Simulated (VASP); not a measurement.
# PtSO in VASP: settings compared

Aim: see how the results for PtSO move with the level of theory and the settings. Levels: HSE06, r2SCAN0. Tasks: single point.

Everything below comes from runs of VASP 6.6.1. Logs are shortened: lines on timing, memory, paths and dates and some standing lists are left out, and cuts for length are marked.

## Step 1: The cell of the first run

The cell holds a slab with vacuum, 3 atoms: a = 3.342 Å, b = 3.342 Å, c = 29.503 Å, α = 90.00°, β = 90.00°, γ = 120.00°.

## Step 2: Single point, HSE06

POSCAR reads:

```
PtSO
1.0
    3.3419085959      0.0000000000      0.0000000000
   -1.6709542979      2.8941777412      0.0000000000
    0.0000000000      0.0000000000     29.5033824832
Pt O S
1 1 1
Direct
    0.3333333333      0.6666666667      0.3043150598
    0.6666666667      0.3333333333      0.3459200131
    0.6666666667      0.3333333333      0.2649142330
```

INCAR.step1 reads:

```
SYSTEM = PtSO
ALGO = Normal
DIPOL = 0.5 0.5 0.305
EDIFF = 1E-5
ENCUT = 520
GGA = PE
IDIPOL = 3
ISIF = 2
ISMEAR = 0
LASPH = .True.
LCHARG = .False.
LDIPOL = .True.
LREAL = .False.
LWAVE = .True.
NBANDS = 18
NELM = 80
PREC = Accurate
SIGMA = 0.01
```

INCAR.step2 reads:

```
SYSTEM = PtSO
ALGO = Normal
DIPOL = 0.5 0.5 0.305
EDIFF = 1E-6
ENCUT = 520
GGA = PE
HFSCREEN = 0.2079
IDIPOL = 3
ISIF = 2
ISMEAR = 0
ISTART = 1
LASPH = .True.
LCHARG = .False.
LDIPOL = .True.
LHFCALC = .True.
LREAL = .False.
LWAVE = .False.
NBANDS = 18
NELM = 80
PREC = Accurate
PRECFOCK = Normal
SIGMA = 0.01
```

KPOINTS reads:

```
k-points
0
Gamma
  6 6 1
  0 0 0
```

Potentials or basis: VASP PAW PBE potentials, release 64 (Pt, O, S).

Command:

```console
$ cat potpaw_PBE.64/Pt/POTCAR potpaw_PBE.64/O/POTCAR potpaw_PBE.64/S/POTCAR > POTCAR
$ cp INCAR.step1 INCAR
$ mpirun -np 1 vasp_std > vasp.out
$ cp INCAR.step2 INCAR
$ mpirun -np 1 vasp_std > vasp.out
```

OUTCAR:

```text
SYSTEM = PtSO
   EDIFF = 1E-6
   ENCUT = 520
   GGA = PE
   HFSCREEN = 0.2079
   ISIF = 2
   ISMEAR = 0
   ISTART = 1
   LASPH = .True.
   LHFCALC = .True.
   LREAL = .False.
   NELM = 80
   PREC = Accurate
   PRECFOCK = Normal

 ion  position               nearest neighbor table
   1  0.333  0.667  0.304-   3 2.25   3 2.25   3 2.25   2 2.29   2 2.29   2 2.29
   2  0.667  0.333  0.346-   1 2.29   1 2.29   1 2.29
   3  0.667  0.333  0.265-   1 2.25   1 2.25   1 2.25

  LATTYP: Found a hexagonal cell.
 ALAT       =     3.3419085959
 C/A-ratio  =     8.8283032395

  Lattice vectors:

 A1 = (   3.3419085959,   0.0000000000,   0.0000000000)
 A2 = (  -1.6709542979,   2.8941777412,   0.0000000000)
 A3 = (   0.0000000000,   0.0000000000,  29.5033824832)

Analysis of symmetry for initial positions (statically):
=====================================================================
 Subroutine PRICEL returns:
 Original cell was already a primitive cell.

 Routine SETGRP: Setting up the symmetry group for a
 hexagonal supercell.

 Subroutine GETGRP returns: Found  6 space group operations
 (whereof  6 operations were pure point group operations)
 out of a pool of 24 trial point group operations.

The static configuration has the point symmetry C_3v.

Analysis of symmetry for dynamics (positions and initial velocities):
=====================================================================
 Subroutine PRICEL returns:
 Original cell was already a primitive cell.

 Routine SETGRP: Setting up the symmetry group for a
 hexagonal supercell.

 Subroutine GETGRP returns: Found  6 space group operations
 (whereof  6 operations were pure point group operations)
 out of a pool of 24 trial point group operations.

The dynamic configuration has the point symmetry C_3v.

 Subroutine INISYM returns: Found  6 space group operations
 (whereof  6 operations are pure point group operations),
 and found     1 'primitive' translations

----------------------------------------------------------------------------------------

                                     Primitive cell

  volume of cell :     285.3590

  direct lattice vectors                    reciprocal lattice vectors
     3.341908596  0.000000000  0.000000000     0.299230207  0.172760640  0.000000000
    -1.670954298  2.894177741  0.000000000     0.000000000  0.345521281  0.000000000
     0.000000000  0.000000000 29.503382483     0.000000000  0.000000000  0.033894419

  length of vectors
     3.341908596  3.341908596 29.503382483     0.345521281  0.345521281  0.033894419

  position of ions in fractional coordinates (direct lattice)
     0.333333333  0.666666667  0.304315060
     0.666666667  0.333333333  0.345920013
     0.666666667  0.333333333  0.264914233

  ion indices of the primitive-cell ions
   primitive index   ion index
                 1           1
                 2           2
                 3           3

----------------------------------------------------------------------------------------

 KPOINTS: k-points

Automatic generation of k-mesh.
 Grid dimensions read from file:
 generate k-points for:    6    6    1

 Generating k-lattice:

  Cartesian coordinates                     Fractional coordinates (reciprocal lattice)
     0.049871701  0.028793440  0.000000000     0.166666667 -0.000000000  0.000000000
     0.000000000  0.057586880  0.000000000     0.000000000  0.166666667  0.000000000
     0.000000000  0.000000000  0.033894419     0.000000000  0.000000000  1.000000000

  Length of vectors
     0.057586880  0.057586880  0.033894419

  Shift w.r.t. Gamma in fractional coordinates (k-lattice)
     0.000000000  0.000000000  0.000000000

 Subroutine IBZKPT returns following result:
 ===========================================

 Found      7 irreducible k-points:

 Following reciprocal coordinates:
            Coordinates               Weight
  0.000000  0.000000  0.000000      1.000000
  0.166667 -0.000000  0.000000      6.000000
  0.333333  0.000000  0.000000      6.000000
  0.500000  0.000000  0.000000      3.000000
  0.166667  0.166667  0.000000      6.000000
  0.333333  0.166667  0.000000     12.000000
  0.333333  0.333333  0.000000      2.000000
   k-points           NKPTS =      7   k-points in BZ     NKDIM =     36   number of bands    NBANDS=     18
   number of dos      NEDOS =    301   number of ions     NIONS =      3
   total plane-waves  NPLWV = 175616
   dimension x,y,z NGX =    28 NGY =   28 NGZ =  224
   dimension x,y,z NGXF=    56 NGYF=   56 NGZF=  448
   ions per type =               1   1   1
   NGX,Y,Z   is equivalent  to a cutoff of  13.93, 13.93, 12.62 a.u.
   NGXF,Y,Z  is equivalent  to a cutoff of  27.86, 27.86, 25.24 a.u.
 SYSTEM =  PtSO
   PREC   = accura    normal or accurate (medium, high low for compatibility)
   ISTART =      1    job   : 0-new  1-cont  2-samecut
   ICHARG =      0    charge: 1-file 2-atom 10-const
   ISPIN  =      1    spin polarized calculation?
   LNONCOLLINEAR =      F non collinear calculations
   LSORBIT =      F    spin-orbit coupling
   LASPH  =      T    aspherical Exc in radial PAW
   ENCUT  =  520.0 eV  38.22 Ry    6.18 a.u.   6.21  6.21 54.86*2*pi/ulx,y,z
   NELM   =     80;   NELMIN=  2; NELMDL=  0     # of ELM steps
   EDIFF  = 0.1E-05   stopping-criterion for ELM
   LREAL  =      F    real-space projection
   EDIFFG = 0.1E-04   stopping-criterion for IOM
   NSW    =      0    number of steps for IOM
   IBRION =     -1    ionic relax: 0-MD 1-quasi-New 2-CG
   NFREE  =      0    steps in history (QN), initial steepest desc. (CG)
   ISIF   =      2    stress and relaxation
   ISYM   =      3    0-nonsym 1-usesym 2-fastsym
   POTIM  = 0.5000    time-step for ionic-motion
   TEBEG  =    0.0;   TEEND  =   0.0 temperature during run
   PSTRESS=    0.0 pullay stress
   NELECT =      22.0000    total number of electrons
   NUPDOWN=      -1.0000    fix difference up-down
   EMIN   =  10.00;   EMAX   =-10.00  energy-range for DOS
   EFERMI =   0.00;   METHOD = LEGACY
   ISMEAR =     0;   SIGMA  =   0.01  broadening in eV -4-tet -1-fermi 0-gaus
   EFERMI_NEDOS =   21; number of points for ismear=-14 and -15
   IALGO  =     38    algorithm
   IMIX   =      1    mixing-type and parameters
     AMIX     =   0.40;   BMIX     =  1.00
     AMIX_MAG =   1.60;   BMIX_MAG =  1.00
  volume/ion in A,a.u.               =      95.12       641.90
  Fermi-wavevector in a.u.,A,eV,Ry     =   0.696763  1.316692  6.605342  0.485479
  Thomas-Fermi vector in A             =   1.779904
   LORBIT       =      0    0 simple, 1 ext, 2 COOP (PROOUT), +10 PAW based schemes
   GGA     = PE    functional components
   LHFCALC =     T    Hartree Fock is set to
   PRECFOCK=normal    Normal, Fast or Accurate (Low or Medium for compatibility)
   ENCUT4O =  -1.0   cutoff for four orbital integrals eV
   NKREDX  =     1    reduce k-point grid by
   NKREDY  =     1    reduce k-point grid by
   NKREDZ  =     1    reduce k-point grid by
   AEXX    =    0.2500 exact exchange contribution
   HFSCREEN=    0.2079 screening length (either q_TF or 0.3 A-1)
   HFSCREENC=   0.2079 screening length for correlation (either q_TF or 0.3 A-1)
   ENCUTFOCK=  -1.0 apply spherical cutoff to Coloumb kernel
   IVDW    =     0    specifies the selected vdW correction
   LEPSILON=     F    determine dielectric tensor
   LRPA    =     F    only Hartree local field effects (RPA)
 non-spin polarized calculation
 Gauss-broadening in eV      SIGMA  =   0.01
  energy-cutoff  :      520.00
  volume of cell :      285.36
 maximum number of plane-waves:      7708
 NGX is ok and might be reduce to    28
  NGX = 20; NGY = 20; NGZ =168

 number of electron      21.9999999 magnetization

 dipolmoment           0.000000      0.000000      0.171947 electrons x Angstroem

 Free energy of the ion-electron system (eV)
  ---------------------------------------------------
  ext. energy  EPLUGINS =         0.00000000
  ---------------------------------------------------
  free energy    TOTEN  =       -17.66319945 eV

  energy without entropy =      -17.66319945  energy(sigma->0) =      -17.66319945

 E-fermi :  -4.9704     XC(G=0):  -1.8492

 val. band max:       -5.0310391002   @ k =   0.0000   0.0000   0.0000
 cond. band min:      -3.6520778557   @ k =   0.1667   0.1667   0.0000
 fundamental gap:      1.3789612446
 Fermi energy:        -4.9703707338

 k-point     1 :       0.0000    0.0000    0.0000
  band No.  band energies     occupation
      1     -24.3641      2.00000
      2     -21.2145      2.00000
      3     -12.5353      2.00000
      4     -11.8999      2.00000
      5     -11.8999      2.00000
      6      -9.8491      2.00000
[... 10 lines left out ...]
     17       1.3407      0.00000
     18       2.5448      0.00000

 k-point     2 :       0.1667   -0.0000    0.0000
  band No.  band energies     occupation
      1     -24.2152      2.00000
      2     -21.0661      2.00000
      3     -12.4593      2.00000
      4     -11.9642      2.00000
      5     -11.6447      2.00000
      6     -10.0203      2.00000
[... 10 lines left out ...]
     17       1.8217      0.00000
     18       3.0025      0.00000

 k-point     3 :       0.3333    0.0000    0.0000
  band No.  band energies     occupation
      1     -23.9383      2.00000
      2     -20.6914      2.00000
      3     -12.9921      2.00000
      4     -11.4007      2.00000
      5     -11.2608      2.00000
      6      -9.8862      2.00000
[... 10 lines left out ...]
     17       2.9701      0.00000
     18       3.5899      0.00000

 k-point     4 :       0.5000    0.0000    0.0000
  band No.  band energies     occupation
      1     -23.8122      2.00000
      2     -20.4558      2.00000
      3     -13.2122      2.00000
      4     -11.4587      2.00000
      5     -11.1856      2.00000
      6      -9.6180      2.00000
[... 10 lines left out ...]
     17       4.4225      0.00000
     18       4.8390      0.00000

 k-point     5 :       0.1667    0.1667    0.0000
  band No.  band energies     occupation
      1     -24.0048      2.00000
      2     -20.7963      2.00000
      3     -12.7548      2.00000
      4     -11.6242      2.00000
      5     -11.3850      2.00000
      6     -10.0763      2.00000
[... 10 lines left out ...]
     17       2.6831      0.00000
     18       3.7831      0.00000

 k-point     6 :       0.3333    0.1667    0.0000
  band No.  band energies     occupation
      1     -23.8131      2.00000
      2     -20.4582      2.00000
      3     -12.9729      2.00000
      4     -11.7707      2.00000
      5     -11.0065      2.00000
      6      -9.5115      2.00000
[... 10 lines left out ...]
     17       4.2030      0.00000
     18       4.5710      0.00000

 k-point     7 :       0.3333    0.3333    0.0000
  band No.  band energies     occupation
      1     -23.7546      2.00000
      2     -20.3306      2.00000
      3     -12.8238      2.00000
      4     -11.9168      2.00000
      5     -10.6718      2.00000
      6      -9.7875      2.00000
[... 10 lines left out ...]
     17       5.3976      0.00000
     18       5.7543      0.00000

------------------------ aborting loop because EDIFF is reached ----------------------------------------

 vacuum level on the upper side and lower side of the slab       (xc-potential included)         1.584        -1.687

  FORCE on cell =-STRESS in cart. coord.  units (eV):
  Direction    XX          YY          ZZ          XY          YZ          ZX
  --------------------------------------------------------------------------------------
  -------------------------------------------------------------------------------------
  Total       -0.8163569     -0.8163569     -0.9601563     -0.0000000      0.0000000     -0.0000000
  in kB       -4.5835197     -4.5835197     -5.3908959     -0.0000000      0.0000000     -0.0000000
  external PRESSURE =      -4.8526451 kB  Pullay stress =       0.0000000 kB

 VOLUME and BASIS-vectors are now :
 -----------------------------------------------------------------------------
  energy-cutoff  :      520.00
  volume of cell :      285.36
      direct lattice vectors                 reciprocal lattice vectors
     3.341908596  0.000000000  0.000000000     0.299230207  0.172760640  0.000000000
    -1.670954298  2.894177741  0.000000000     0.000000000  0.345521281  0.000000000
     0.000000000  0.000000000 29.503382483     0.000000000  0.000000000  0.033894419

 POSITION                                       TOTAL-FORCE (eV/Angst)
 -----------------------------------------------------------------------------------
     -0.00000      1.92945      8.97832        -0.000000      0.000000      0.066175
      1.67095      0.96473     10.20581         0.000000     -0.000000     -0.414201
      1.67095      0.96473      7.81587        -0.000000      0.000000      0.348026
 -----------------------------------------------------------------------------------
    total drift:                                0.000000     -0.000000      0.003073

  FREE ENERGIE OF THE ION-ELECTRON SYSTEM (eV)
  ---------------------------------------------------
  free  energy   TOTEN  =       -17.6631994505 eV

  energy  without entropy=      -17.6631994505  energy(sigma->0) =      -17.66319945

 vacuum level on the upper side and lower side of the slab         3.561         0.224
```

It took 29 min on 1 thread of Intel Xeon Platinum 8375C at 2.90GHz (Ice Lake), shared host; peak memory 0.61 GiB.

What came out:

```yaml
Free_energy: -17.6632 eV
Largest_force: 0.414 eV/Å
Band_gap_on_the_k_mesh: 1.38 eV (least direct gap 1.60 eV)
```

Forces in eV/Å, atoms in the order of the input:
```
Pt   0.000  0.000  0.066
O    0.000  0.000 -0.414
S    0.000  0.000  0.348
```

Caveat: the PAW data sets were made with another functional, which shifts forces and pressure a little; spin-orbit coupling is left out, which moves the levels of the heavy elements.

## Step 3: Single point, r2SCAN0

POSCAR is that of step 2.

INCAR.step1 reads:

```
SYSTEM = PtSO
ALGO     = Normal         ! electronic algorithm
DIPOL    = 0.5 0.5 0.305
EDIFF    = 1E-5           ! SCF threshold, eV
ENCUT    = 520            ! plane-wave cutoff, eV
GGA      = PE             ! functional
IDIPOL   = 3            
ISIF     = 2              ! what is computed and relaxed
ISMEAR   = 0              ! smearing method
LASPH    = .TRUE.         ! aspherical terms in the spheres
LCHARG   = .FALSE.        ! write CHGCAR
LDIPOL   = .TRUE.       
LREAL    = .FALSE.        ! projectors in reciprocal space
LWAVE    = .TRUE.         ! write WAVECAR
NBANDS   = 18             ! bands
NELM     = 80             ! most SCF steps
PREC     = Accurate       ! precision mode
SIGMA    = 0.01           ! smearing width, eV
```

INCAR.step2 reads:

```
SYSTEM = PtSO
AEXX     = 0.25           ! exact-exchange fraction
ALGO     = Normal         ! electronic algorithm
DIPOL    = 0.5 0.5 0.305
EDIFF    = 1E-6           ! SCF threshold, eV
ENCUT    = 520            ! plane-wave cutoff, eV
IDIPOL   = 3            
ISIF     = 2              ! what is computed and relaxed
ISMEAR   = 0              ! smearing method
ISTART   = 1            
LASPH    = .TRUE.         ! aspherical terms in the spheres
LCHARG   = .FALSE.        ! write CHGCAR
LDIPOL   = .TRUE.       
LHFCALC  = .TRUE.         ! exact exchange
LMIXTAU  = .TRUE.       
LREAL    = .FALSE.        ! projectors in reciprocal space
LWAVE    = .FALSE.        ! write WAVECAR
METAGGA  = R2SCAN         ! meta-GGA
NBANDS   = 18             ! bands
NELM     = 80             ! most SCF steps
PREC     = Accurate       ! precision mode
PRECFOCK = Normal       
SIGMA    = 0.01           ! smearing width, eV
```

KPOINTS reads:

```
k-points
0
G
  6 6 1
  0 0 0
```

Potentials or basis: VASP PAW PBE potentials, release 64 (Pt, O, S).

Command:

```console
$ cat potpaw_PBE.64/Pt/POTCAR potpaw_PBE.64/O/POTCAR potpaw_PBE.64/S/POTCAR > POTCAR
$ cp INCAR.step1 INCAR
$ mpirun -np 1 vasp_std > vasp.out
$ cp INCAR.step2 INCAR
$ mpirun -np 1 vasp_std > vasp.out
```

OUTCAR:

```text
SYSTEM = PtSO
   AEXX = 0.25
   EDIFF = 1E-6
   ENCUT = 520
   ISIF = 2
   ISMEAR = 0
   ISTART = 1
   LASPH = .TRUE.
   LHFCALC = .TRUE.
   LREAL = .FALSE.
   METAGGA = R2SCAN
   NELM = 80
   PREC = Accurate
   PRECFOCK = Normal

 ion  position               nearest neighbor table
   1  0.333  0.667  0.304-   3 2.25   3 2.25   3 2.25   2 2.29   2 2.29   2 2.29
   2  0.667  0.333  0.346-   1 2.29   1 2.29   1 2.29
   3  0.667  0.333  0.265-   1 2.25   1 2.25   1 2.25
[... 337 lines left out ...]

  FORCE on cell =-STRESS in cart. coord.  units (eV):
  Direction    XX          YY          ZZ          XY          YZ          ZX
  --------------------------------------------------------------------------------------
  -------------------------------------------------------------------------------------
  Total       -1.4785650     -1.4785650     -1.3179649     -0.0000000      0.0000000      0.0000000
  in kB       -8.3015546     -8.3015546     -7.3998486     -0.0000000      0.0000000      0.0000000
  external PRESSURE =      -8.0009859 kB  Pullay stress =       0.0000000 kB

 VOLUME and BASIS-vectors are now :
 -----------------------------------------------------------------------------
  energy-cutoff  :      520.00
  volume of cell :      285.36
      direct lattice vectors                 reciprocal lattice vectors
     3.341908596  0.000000000  0.000000000     0.299230207  0.172760640  0.000000000
    -1.670954298  2.894177741  0.000000000     0.000000000  0.345521281  0.000000000
     0.000000000  0.000000000 29.503382483     0.000000000  0.000000000  0.033894419

 POSITION                                       TOTAL-FORCE (eV/Angst)
 -----------------------------------------------------------------------------------
     -0.00000      1.92945      8.97832        -0.000000      0.000000      0.014807
      1.67095      0.96473     10.20581         0.000000     -0.000000     -0.531364
      1.67095      0.96473      7.81587        -0.000000     -0.000000      0.516557
 -----------------------------------------------------------------------------------
    total drift:                                0.000002     -0.000001      0.002503

  FREE ENERGIE OF THE ION-ELECTRON SYSTEM (eV)
  ---------------------------------------------------
  free  energy   TOTEN  =       -57.4174812621 eV

  energy  without entropy=      -57.4174812621  energy(sigma->0) =      -57.41748126

 vacuum level on the upper side and lower side of the slab         3.560         0.277
```

Wall time 42 min (1 thread of Intel Xeon Platinum 8259CL at 2.50GHz (Skylake/Cascade Lake), shared host); peak memory 0.53 GiB.

What came out:

```yaml
Free_energy: -57.4175 eV
Largest_force: 0.531 eV/Å
Band_gap_on_the_k_mesh: 2.24 eV (least direct gap 2.46 eV)
```

Forces on the atoms (eV/Å):
```
Pt   0.000  0.000  0.015
O    0.000  0.000 -0.531
S    0.000  0.000  0.517
```

Caveat: the PAW data sets were made with another functional, which shifts forces and pressure a little; spin-orbit coupling is left out, which moves the levels of the heavy elements.

[end of part 1 of 2]
